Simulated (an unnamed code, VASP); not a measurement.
# Two plane-wave programs on TiTe2

File INCAR:

```
SYSTEM = TiTe2
PREC = Accurate ; ENCUT = 520
EDIFF = 1E-6 ; ISMEAR = 0
SIGMA = 0.15 ; LREAL = .False.
LASPH = .True. ; NELM = 100
ALGO = Normal ; ISIF = 2
LWAVE = .False. ; LCHARG = .False.
GGA = PE ; NBANDS = 19
```

File KPOINTS:

```
Automatic mesh
0
Gamma
  12 12 8
  0 0 0
```

File POSCAR:

```
TiTe2
1.0
    3.7770008876      0.0000000000      0.0000000000
   -1.8885004438      3.2709787188      0.0000000000
    0.0000000000      0.0000000000      6.6604500000
Ti Te
1 2
Direct
    0.0000000000      0.0000000000      0.0000000000
    0.6666666667      0.3333333333      0.2628000000
    0.3333333333      0.6666666667      0.7372000000
```

Input for the unnamed code:

```yaml
crystal:
  lattice:
    - [3.7770008876, 0.0, 0.0]
    - [-1.8885004438, 3.2709787188, 0.0]
    - [0.0, 0.0, 6.66045]
  atoms:
    - { symbol: Ti, position: [0.0, 0.0, 0.0] }
    - { symbol: Te, position: [0.6666666667, 0.3333333333, 0.2628] }
    - { symbol: Te, position: [0.3333333333, 0.6666666667, 0.7372] }
basis:
  ecutwfc: 420
kpoints:
  mp_grid: { grid: [12, 12, 8] }
hamiltonian:
  xc: pbe
scf:
  occupations: { method: gaussian, width: 0.15 }
output:
  forces: true
  stress: true
  eigenvalues: true
```

Change from the starting cell: strain +0.000 along x and y, +0.025 along z, atoms carried along.

Alike in both runs: task single point; functional PBE; k mesh 12 × 12 × 8; occupations gaussian, width 0.15 eV; no spin polarisation.

```csv
,VASP,unnamed code
version,VASP 6.6.1,unnamed code
potentials or method,"VASP PAW PBE potentials, release 64 (Ti_sv, Te)","scalar-relativistic, plane waves, PAW"
plane-wave cutoff (eV),520,420
valence electrons in the cell,24,44
```

|  | VASP | unnamed code | unnamed code less VASP |
| --- | --- | --- | --- |
| gap on the k mesh at the Fermi level (eV) | none | none | - |
| pressure (GPa) | -0.7 | -0.7 | +0.02 |
| traceless stress, the component that is largest in VASP (GPa) | -0.23 | -0.24 | -0.008 |
| rms of the force components (eV/Å) | 0.124 | 0.129 | +0.0051 |

Atom by atom the forces differ by 0.005 eV/Å (rms over components). A gap of «none» marks a metal or a gap that the smearing closes. VASP's potentials hold 24 valence electrons a cell and the unnamed code's 44, so a difference there can come from the potentials and not from the codes.

Neither program's run includes spin-orbit coupling.

Cost of the runs:

- unnamed code: 13 s of wall time on 1 thread of an Arm Neoverse V2, started by `dft run input.yaml --threads 1 --pin off --max-ram 2560MiB --backend cpu --events-out ev --progress --plain --runs-dir out`.

Each run was timed once on a host shared with other jobs, which can slow it. A time includes anything else that the run computed. The unnamed code was a development build.
